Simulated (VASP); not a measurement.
# CF4 in VASP: single point with PBE+D3(BJ)

Aim: the single point of CF4 with PBE+D3(BJ).

All numbers are computed with VASP 6.6.1; they aren't measurements. Logs are shortened: lines on timing, memory, paths and dates and some standing lists are left out, and cuts for length are marked.

## 1. The cell of the first run

The cell holds a disordered packing, 40 atoms: a = 8.685 Å, b = 8.685 Å, c = 8.685 Å, α = 90.00°, β = 90.00°, γ = 90.00°.

## 2. Single point, PBE+D3(BJ)

Input file INCAR:

```
SYSTEM = CF4
PREC = Accurate ; ENCUT = 910
EDIFF = 1E-6 ; ISMEAR = -1
SIGMA = 0.02 ; LREAL = Auto
LASPH = .TRUE. ; NELM = 120
ALGO = Normal ; ISIF = 2
LWAVE = .FALSE. ; LCHARG = .TRUE.
GGA = PE ; IVDW = 12
LELF = .TRUE. ; LVHAR = .TRUE.
NBANDS = 154 ; GGA_COMPAT = .FALSE.
```

Input file KPOINTS:

```
Automatic mesh
0
G
  1 1 1
  0 0 0
```

Input file POSCAR:

```
CF4
1.0
    8.6854290000      0.0000000000      0.0000000000
    0.0000000000      8.6854290000      0.0000000000
    0.0000000000      0.0000000000      8.6854290000
C F
8 32
Direct
    0.3122063816      0.0829104825      0.8881563235
    0.6130455532      0.5817406169      0.1019823323
    0.8576092725     -0.0711022767      0.7309767595
    0.3614003398      0.5918627707      0.6188166169
    0.8648075262      0.4244978670      0.6276501213
    0.1107732291      0.6457102950      0.1775085136
    0.3744039504      0.0825800710      0.3971965327
    0.8026695981      0.1226057534      0.2077938587
    0.2204097029      0.0580855934      1.0099898232
    0.2360450949      0.1660568271      0.7827757608
    0.4375983489      0.1594931532      0.9327489621
    0.3537973092     -0.0529401609      0.8272177341
    0.7355945411      0.5296613142      0.0233596413
    0.6505118354      0.5963588196      0.2512572473
    0.5700294858      0.7190370742      0.0462402173
    0.4970700452      0.4819140661      0.0868400903
    0.7104557431     -0.0551000433      0.6881545001
    0.8686577927     -0.1821313424      0.8373206787
    0.9435522542     -0.1086426070      0.6087521700
    0.9082479518      0.0616080304      0.7903687165
    0.4824913988      0.6872091630      0.6201186897
    0.3796662257      0.4867213102      0.5079268727
    0.3502654964      0.5211823001      0.7552786006
    0.2328937345      0.6725507929      0.5917883069
    0.9619474267      0.4461830785      0.7452182868
    0.7295412487      0.3726523258      0.6811753139
    0.8433800641      0.5576679449      0.5538115321
    0.9243958332      0.3208068998      0.5299242107
    0.2476205764      0.7089098909      0.2111005418
   -0.0017007791      0.7340955586      0.2357696824
    0.0946257179      0.6358197370      0.0246132905
    0.1029504855      0.5048139818      0.2388949715
    0.4600992577      0.1306686098      0.5159477640
    0.2408193247      0.0269577590      0.4492417540
    0.3477898263      0.2008942221      0.3020523831
    0.4499042545     -0.0286618166      0.3211661452
    0.8298638473      0.0278948825      0.3256445830
    0.9355935038      0.1796833937      0.1557950344
    0.7318681243      0.0452550266      0.0951634763
    0.7121272768      0.2382660351      0.2546647603
```

Potentials or basis: VASP PAW PBE potentials, release 64 (C_h, F_h).

Command:

```sh
$ cat potpaw_PBE.64/C_h/POTCAR potpaw_PBE.64/F_h/POTCAR > POTCAR
$ mpirun -np 1 vasp_gam > vasp.out
```

OUTCAR:

```text
SYSTEM = CF4
   PREC = Accurate
   ENCUT = 910
   EDIFF = 1E-6
   ISMEAR = -1
   LREAL = Auto
   LASPH = .TRUE.
   NELM = 120
   ISIF = 2
   GGA = PE
   IVDW = 12
 IVDW          = 12

 ion  position               nearest neighbor table
   1  0.312  0.083  0.888-  11 1.33  10 1.34   9 1.34  12 1.34
   2  0.613  0.582  0.102-  16 1.34  15 1.34  14 1.34  13 1.34
   3  0.858  0.929  0.731-  20 1.34  19 1.34  17 1.34  18 1.34
   4  0.361  0.592  0.619-  22 1.34  23 1.34  24 1.34  21 1.34
   5  0.865  0.424  0.628-  27 1.34  25 1.34  26 1.34  28 1.34
   6  0.111  0.646  0.178-  32 1.34  31 1.34  29 1.34  30 1.34
   7  0.374  0.083  0.397-  34 1.34  33 1.34  35 1.34  36 1.34
   8  0.803  0.123  0.208-  37 1.33  38 1.34  39 1.34  40 1.34
   9  0.220  0.058  0.010-   1 1.34
  10  0.236  0.166  0.783-   1 1.34
  11  0.438  0.159  0.933-   1 1.33
  12  0.354  0.947  0.827-   1 1.34
  13  0.736  0.530  0.023-   2 1.34
  14  0.651  0.596  0.251-   2 1.34
[... 24 lines left out ...]
  39  0.732  0.045  0.095-   8 1.34
  40  0.712  0.238  0.255-   8 1.34

  LATTYP: Found a simple cubic cell.
 ALAT       =     8.6854290000

  Lattice vectors:

 A1 = (   8.6854290000,   0.0000000000,   0.0000000000)
 A2 = (   0.0000000000,   8.6854290000,   0.0000000000)
 A3 = (   0.0000000000,   0.0000000000,   8.6854290000)

Analysis of symmetry for initial positions (statically):
=====================================================================
 Subroutine PRICEL returns:
 Original cell was already a primitive cell.

 Routine SETGRP: Setting up the symmetry group for a
 simple cubic supercell.

 Subroutine GETGRP returns: Found  1 space group operations
 (whereof  1 operations were pure point group operations)
 out of a pool of 48 trial point group operations.

The static configuration has the point symmetry C_1 .

Analysis of symmetry for dynamics (positions and initial velocities):
=====================================================================
 Subroutine PRICEL returns:
 Original cell was already a primitive cell.

 Routine SETGRP: Setting up the symmetry group for a
 simple cubic supercell.

 Subroutine GETGRP returns: Found  1 space group operations
 (whereof  1 operations were pure point group operations)
 out of a pool of 48 trial point group operations.

The dynamic configuration has the point symmetry C_1 .

 Subroutine INISYM returns: Found  1 space group operations
 (whereof  1 operations are pure point group operations),
 and found     1 'primitive' translations

----------------------------------------------------------------------------------------

                                     Primitive cell

  volume of cell :     655.1999

  direct lattice vectors                    reciprocal lattice vectors
     8.685429000  0.000000000  0.000000000     0.115135361  0.000000000  0.000000000
     0.000000000  8.685429000  0.000000000     0.000000000  0.115135361  0.000000000
     0.000000000  0.000000000  8.685429000     0.000000000  0.000000000  0.115135361

  length of vectors
     8.685429000  8.685429000  8.685429000     0.115135361  0.115135361  0.115135361

  position of ions in fractional coordinates (direct lattice)
     0.312206382  0.082910482  0.888156323
     0.613045553  0.581740617  0.101982332
     0.857609272  0.928897723  0.730976760
     0.361400340  0.591862771  0.618816617
     0.864807526  0.424497867  0.627650121
     0.110773229  0.645710295  0.177508514
[... 32 lines left out ...]
     0.731868124  0.045255027  0.095163476
     0.712127277  0.238266035  0.254664760

  ion indices of the primitive-cell ions
   primitive index   ion index
                 1           1
                 2           2
                 3           3
                 4           4
                 5           5
                 6           6
[... 32 lines left out ...]
                39          39
                40          40

----------------------------------------------------------------------------------------

 KPOINTS: Automatic mesh

Automatic generation of k-mesh.
 Grid dimensions read from file:
 generate k-points for:    1    1    1

 Generating k-lattice:

  Cartesian coordinates                     Fractional coordinates (reciprocal lattice)
     0.115135361  0.000000000  0.000000000     1.000000000  0.000000000  0.000000000
     0.000000000  0.115135361  0.000000000     0.000000000  1.000000000  0.000000000
     0.000000000  0.000000000  0.115135361     0.000000000  0.000000000  1.000000000

  Length of vectors
     0.115135361  0.115135361  0.115135361

  Shift w.r.t. Gamma in fractional coordinates (k-lattice)
     0.000000000  0.000000000  0.000000000

 Subroutine IBZKPT returns following result:
 ===========================================

 Found      1 irreducible k-points:

 Following reciprocal coordinates:
            Coordinates               Weight
  0.000000  0.000000  0.000000      1.000000
   k-points           NKPTS =      1   k-points in BZ     NKDIM =      1   number of bands    NBANDS=    154
   number of dos      NEDOS =    301   number of ions     NIONS =     40
   total plane-waves  NPLWV = 729000
   dimension x,y,z NGX =    90 NGY =   90 NGZ =   90
   dimension x,y,z NGXF=   180 NGYF=  180 NGZF=  180
   ions per type =               8  32
   NGX,Y,Z   is equivalent  to a cutoff of  17.23, 17.23, 17.23 a.u.
   NGXF,Y,Z  is equivalent  to a cutoff of  34.45, 34.45, 34.45 a.u.
 SYSTEM =  CF4
   PREC   = accura    normal or accurate (medium, high low for compatibility)
   ISTART =      0    job   : 0-new  1-cont  2-samecut
   ICHARG =      2    charge: 1-file 2-atom 10-const
   ISPIN  =      1    spin polarized calculation?
   LNONCOLLINEAR =      F non collinear calculations
   LSORBIT =      F    spin-orbit coupling
   LASPH  =      T    aspherical Exc in radial PAW
   ENCUT  =  910.0 eV  66.88 Ry    8.18 a.u.  21.36 21.36 21.36*2*pi/ulx,y,z
   NELM   =    120;   NELMIN=  2; NELMDL= -5     # of ELM steps
   EDIFF  = 0.1E-05   stopping-criterion for ELM
   LREAL  =      T    real-space projection
   EDIFFG = 0.1E-04   stopping-criterion for IOM
   NSW    =      0    number of steps for IOM
   IBRION =     -1    ionic relax: 0-MD 1-quasi-New 2-CG
   NFREE  =      0    steps in history (QN), initial steepest desc. (CG)
   ISIF   =      2    stress and relaxation
   ISYM   =      2    0-nonsym 1-usesym 2-fastsym
   POTIM  = 0.5000    time-step for ionic-motion
   TEBEG  =    0.0;   TEEND  =   0.0 temperature during run
   PSTRESS=    0.0 pullay stress
   NELECT =     256.0000    total number of electrons
   NUPDOWN=      -1.0000    fix difference up-down
   EMIN   =  10.00;   EMAX   =-10.00  energy-range for DOS
   EFERMI =   0.00;   METHOD = LEGACY
   ISMEAR =    -1;   SIGMA  =   0.02  broadening in eV -4-tet -1-fermi 0-gaus
   EFERMI_NEDOS =   21; number of points for ismear=-14 and -15
   IALGO  =     38    algorithm
   IMIX   =      4    mixing-type and parameters
     AMIX     =   0.40;   BMIX     =  1.00
     AMIX_MAG =   1.60;   BMIX_MAG =  1.00
  volume/ion in A,a.u.               =      16.38       110.54
  Fermi-wavevector in a.u.,A,eV,Ry     =   1.196824  2.261669 19.488811  1.432387
  Thomas-Fermi vector in A             =   2.332754
   LORBIT       =      0    0 simple, 1 ext, 2 COOP (PROOUT), +10 PAW based schemes
   GGA     = PE    functional components
   LHFCALC =     F    Hartree Fock is set to
   AEXX    =    0.0000 exact exchange contribution
   IVDW    =    12    specifies the selected vdW correction
   LEPSILON=     F    determine dielectric tensor
   LRPA    =     F    only Hartree local field effects (RPA)
 non-spin polarized calculation
  energy-cutoff  :      910.00
  volume of cell :      655.20
 maximum number of plane-waves:     20374
 NGX is ok and might be reduce to    90
   NGX = 43   NGY = 43   NGZ = 43

 number of electron     256.0000008 magnetization

 Free energy of the ion-electron system (eV)
  ---------------------------------------------------
  ext. energy  EPLUGINS =         0.00000000
  ---------------------------------------------------
  free energy    TOTEN  =      -207.88831648 eV

  energy without entropy =     -207.88831648  energy(sigma->0) =     -207.88831648

 E-fermi :  -4.8834     XC(G=0):  -7.1474

 val. band max:       -5.4347144315   @ k =   0.0000   0.0000   0.0000
 cond. band min:       3.4910511715   @ k =   0.0000   0.0000   0.0000
 fundamental gap:      8.9257656030
 Fermi energy:        -4.8834369253

 k-point     1 :       0.0000    0.0000    0.0000
  band No.  band energies     occupation
      1     -29.8087      2.00000
      2     -29.7781      2.00000
      3     -29.7645      2.00000
      4     -29.7435      2.00000
      5     -29.7375      2.00000
      6     -29.7332      2.00000
[... 132 lines left out ...]
    139       6.9029      0.00000
    140       6.9362      0.00000
 [bands above 140 left out]

------------------------ aborting loop because EDIFF is reached ----------------------------------------

 Edisp (eV)   -1.25846

 E8    (eV) :    -0.2807

  FORCE on cell =-STRESS in cart. coord.  units (eV):
  Direction    XX          YY          ZZ          XY          YZ          ZX
  --------------------------------------------------------------------------------------
  -------------------------------------------------------------------------------------
  Total      -3.84703    -3.95501    -3.93772     0.30436    -0.04260     0.04845
  in kB      -9.40725    -9.67130    -9.62901     0.74427    -0.10416     0.11849
  external pressure =       -9.57 kB  Pullay stress =        0.00 kB

 VOLUME and BASIS-vectors are now :
 -----------------------------------------------------------------------------
  energy-cutoff  :      910.00
  volume of cell :      655.20
      direct lattice vectors                 reciprocal lattice vectors
     8.685429000  0.000000000  0.000000000     0.115135361  0.000000000  0.000000000
     0.000000000  8.685429000  0.000000000     0.000000000  0.115135361  0.000000000
     0.000000000  0.000000000  8.685429000     0.000000000  0.000000000  0.115135361

 POSITION                                       TOTAL-FORCE (eV/Angst)
 -----------------------------------------------------------------------------------
      2.71165      0.72011      7.71402        -0.103682     -0.065132     -0.039470
      5.32456      5.05267      0.88576         0.087335      0.064346      0.053372
      7.44870      8.06788      6.34885        -0.023098     -0.054341     -0.044637
      3.13892      5.14058      5.37469         0.016669      0.020617      0.023597
      7.51122      3.68695      5.45141        -0.005737     -0.074241      0.025816
      0.96211      5.60827      1.54174        -0.008149      0.059683      0.001743
[... 32 lines left out ...]
      6.35659      0.39306      0.82654        -0.005196     -0.022976     -0.044073
      6.18513      2.06944      2.21187        -0.041567      0.045490      0.026699
 -----------------------------------------------------------------------------------
    total drift:                               -0.009341     -0.025172     -0.024275

  FREE ENERGIE OF THE ION-ELECTRON SYSTEM (eV)
  ---------------------------------------------------
  free  energy   TOTEN  =      -209.1467797699 eV

  energy  without entropy=     -209.1467797699  energy(sigma->0) =     -209.14677977
```

Run time: 4 min. Hardware: 1 thread of AMD EPYC 9R45 (Zen 5), shared host; peak memory 1.2 GiB.

Results:

```
Free energy                : -209.1468 eV
Pressure                   : -1.0 GPa
Largest force              : 0.227 eV/Å
Band gap on the k mesh     : 8.93 eV
Dispersion energy per atom : -0.031 eV
```

Forces on the atoms (eV/Å):
```
C   -0.104 -0.065 -0.039
C    0.087  0.064  0.053
C   -0.023 -0.054 -0.045
C    0.017  0.021  0.024
C   -0.006 -0.074  0.026
C   -0.008  0.060  0.002
C    0.038  0.028 -0.048
C   -0.007 -0.001 -0.017
F    0.095 -0.003 -0.141
F    0.051 -0.104  0.116
F    0.030  0.008  0.024
F   -0.075  0.146  0.054
F   -0.120  0.102  0.081
F   -0.075 -0.025 -0.212
F    0.087 -0.115  0.025
F    0.003 -0.015  0.053
F    0.078 -0.027  0.015
F   -0.018  0.024 -0.037
F   -0.039  0.019  0.064
F    0.022  0.038  0.008
F   -0.029 -0.034 -0.006
F    0.021 -0.008 -0.009
F   -0.006  0.042 -0.020
F   -0.003  0.003  0.016
F   -0.039 -0.056 -0.043
F    0.107  0.043 -0.051
F   -0.034  0.002 -0.017
F   -0.019  0.063  0.087
F   -0.112 -0.024 -0.035
F    0.108 -0.093 -0.065
F    0.035  0.030  0.071
F   -0.015  0.014  0.027
F   -0.004 -0.026 -0.058
F   -0.029  0.008 -0.007
F    0.002 -0.069  0.063
F   -0.015  0.066  0.039
F    0.017 -0.033  0.050
F    0.029  0.023 -0.028
F   -0.005 -0.023 -0.044
F   -0.042  0.045  0.027
```

Levels at points of the mesh, in eV from the valence-band top:
```csv
k point,band 124,band 125,band 126,band 127,band 128,band 129,band 130,band 131,band 132,band 133
"(0.00, 0.00, 0.00)",-0.05,-0.04,-0.03,-0.02,0.00,8.93,11.03,11.08,11.14,11.15
```

Caveat: the k points lie up to 0.72 Å⁻¹ apart; the cutoff is under 1.25 times the usual one of these potentials, so pressure, stress and relaxed cells hold a basis-set (Pulay) error.
